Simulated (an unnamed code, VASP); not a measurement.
# One calculation of Ti6H, two programs

```xyz
7
Lattice="2.8322 0.0000 0.0000 0.0000 4.5795 0.0000 0.0000 0.0000 23.5511" Properties=species:S:1:pos:R:3 pbc="T T T"
Ti    1.4161    0.0000    4.0000
Ti    0.0000    2.2898    5.3220
Ti    1.4161    0.0000    6.6440
Ti    1.4161    2.2898    7.9954
Ti    0.0000    0.0000    9.2796
Ti    1.4161    2.2898   10.5511
H     1.4161    2.2898   13.0211
```

Alike in both runs: task single point; functional PBE; k mesh 9 × 6 × 1; occupations gaussian, width 0.1 eV; no spin polarisation.

```csv
,VASP,unnamed code
version,VASP 6.6.1,unnamed code
potentials or method,"VASP PAW PBE potentials, release 64 (Ti_sv, H)","scalar-relativistic, plane waves, PAW"
plane-wave cutoff (eV),520,420
valence electrons in the cell,73,73
```

|  | VASP | unnamed code | unnamed code less VASP |
| --- | --- | --- | --- |
| gap on the k mesh at the Fermi level (eV) | none | none | - |
| rms of the force components (eV/Å) | 0.533 | 0.533 | +0.0004 |

Atom by atom the forces differ by 0.004 eV/Å (rms over components). A gap of «none» marks a metal or a gap that the smearing closes. With one functional, cell and mesh, what is left measures potentials, basis and numerics.

Run times:

- unnamed code: 20 s of wall time on 1 thread of an Arm Neoverse V2, started by `dft run input.yaml --threads 1 --pin off --max-ram 3072MiB --backend cpu --events-out ev --progress --plain --runs-dir out`.

Each time is that of a single run on a host shared with other jobs, which can slow it. A run may also have computed things that aren't shown. The unnamed code was a development build.
